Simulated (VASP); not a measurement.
A run of VASP 6.6.1 is set up as follows.

POSCAR

```
Si8CO16
1.0
    0.0000000000      5.0813926900      7.0944098900
    5.0813926900      0.0000000000      7.0944098900
    5.0813926900      5.0813926900      0.0000000000
Si O C
8 16 1
Direct
    0.2425878000      0.2429056300      0.4402746200
    0.7563637400      0.7362324300      0.9407785700
    0.1006299800      0.6517078700      0.0889866600
    0.5733597600      0.1442297200      0.6219743700
    0.4125917400      0.8235309600      0.3540236900
    0.9173110600      0.3209291300      0.8687553700
    0.0016972100     -0.0115817500      0.2760639200
    0.5403300500      0.4381894500      0.7595549900
    0.0690778700      0.2477620800      0.6493307600
    0.5595701300      0.7643179600      0.1296335800
    0.4798245400      0.2814715200      0.7885308500
    1.0083777600      0.8156391300      0.2332750400
    0.4027170500      0.2519739500      0.4896566100
    0.8998381400      0.7659773800      0.9899793800
    0.1885378000      0.8719629400      0.3911217300
    0.6922888600      0.3747103000      0.9007904500
    0.0292114200      0.1340804700      0.0588317000
    0.5276110900      0.6159791600      0.5333505900
    0.3818227600      0.0203709100      0.3742770900
    0.9009375600      0.5127527000      0.8788413100
    0.3061718900      0.6070247500      0.9091469000
    0.7772300400      0.1441288900      0.4441516900
    0.1395245800      0.4371822500      0.2524277000
    0.6612357800      0.9054750900      0.7333475800
   -0.2147424400      0.3193920500      0.5089821000
```

INCAR.step1

```
PREC = Accurate
ENCUT = 520
EDIFF = 1E-5
ISMEAR = -1
SIGMA = 0.01
LREAL = F
LASPH = T
NELM = 120
ALGO = Normal
ISIF = 2
LWAVE = T
NBANDS = 84
GGA = PE
GGA_COMPAT = F
```

INCAR.step2

```
PREC = Accurate
ENCUT = 520
EDIFF = 1E-6
ISMEAR = -1
SIGMA = 0.01
LREAL = F
LASPH = T
NELM = 120
ALGO = Normal
ISIF = 2
LWAVE = F
LCHARG = T
GGA = PE
LHFCALC = T
AEXX = 0.25
PRECFOCK = Fast
LELF = T
LVHAR = T
NBANDS = 84
ISTART = 1
GGA_COMPAT = F
```

File KPOINTS:

```
regular mesh
0
Gamma
  1 1 1
```

Potentials or basis: VASP PAW PBE potentials, release 64 (Si, O, C).

Command:

```console
$ cat potpaw_PBE.64/Si/POTCAR potpaw_PBE.64/O/POTCAR potpaw_PBE.64/C/POTCAR > POTCAR
$ cp INCAR.step1 INCAR
$ mpirun -np 1 vasp_gam > vasp.out
$ cp INCAR.step2 INCAR
$ mpirun -np 1 vasp_gam > vasp.out
```

(1) Predict the pressure.

(2) Predict the largest force.

Answers

(1) -5.6 GPa.

(2) 0.614 eV/Å.

Caveat: the k points lie up to 0.98 Å⁻¹ apart, too coarse for converged energies, forces and pressures; the PAW data sets were made with another functional, which shifts forces and pressure a little.

Time and hardware: the PBE0 single point behind this (25 atoms in its input) took 4.7 min (wall time) on one MPI rank of Intel Xeon 8481C. The host was shared, so the time is rough.
